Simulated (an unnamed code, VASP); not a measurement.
# One calculation of Al3Fe, two programs

```
Al Fe
1.0
     6.27767    0.00000    0.00000
     0.00000    6.27767    0.00000
     0.00000    0.00000    6.34767
Al Fe
12 4
Direct
  0.50000 0.00000 0.50000
  0.00000 0.50000 0.50000
  0.34403 0.65597 0.23743
  0.34403 0.65597 0.76257
  0.65597 0.34403 0.76257
  0.65597 0.34403 0.23743
  0.00000 0.50000 0.00000
  0.50000 0.00000 0.00000
  0.84403 0.84403 0.26257
  0.15597 0.15597 0.26257
  0.84403 0.84403 0.73743
  0.15597 0.15597 0.73743
  0.15469 0.84531 0.50000
  0.84531 0.15469 0.50000
  0.34531 0.34531 0.00000
  0.65469 0.65469 0.00000
```

Alike in both runs: functional PBE; k mesh 6 × 6 × 6; occupations gaussian, width 0.01 eV; no spin polarisation.

The unnamed code relaxed the structure, and its values are those at the end. VASP's run is a single point on that final structure, the one shown.

|  | VASP | unnamed code |
| --- | --- | --- |
| version | VASP 6.6.1 | unnamed code |
| potentials or method | VASP PAW PBE potentials, release 64 (Al, Fe) | scalar-relativistic, plane waves, PAW |
| plane-wave cutoff (eV) | 520 | 420 |
| valence electrons in the cell | 68 | 100 |

|  | VASP | unnamed code | unnamed code less VASP |
| --- | --- | --- | --- |
| gap on the k mesh at the Fermi level (eV) | 0.15 | 0.16 | +0.009 |
| least direct gap on the mesh (eV) | 0.71 | 0.72 | +0.004 |
| pressure (GPa) | -0.1 | 0.0 | +0.12 |
| rms of the force components (eV/Å) | 0.003 | 0.000 | -0.0029 |

With one functional, cell and mesh, what is left measures potentials, basis and numerics. VASP's potentials hold 68 valence electrons a cell and the unnamed code's 100, so a difference there can come from the potentials and not from the codes.

How long it took:

- unnamed code: 25 s of wall time on 3 threads of an Intel Xeon Gold 6455B (Sapphire Rapids), started by `dft run input.yaml --threads 3 --pin off --max-ram 7680MiB --backend cpu --events-out ev --progress --plain --runs-dir out`.

Each run was timed once on a shared host, so it is rough. The unnamed code's time covers its whole relaxation, of 3 steps. The unnamed code was a development build. These times show the scale of the cost.
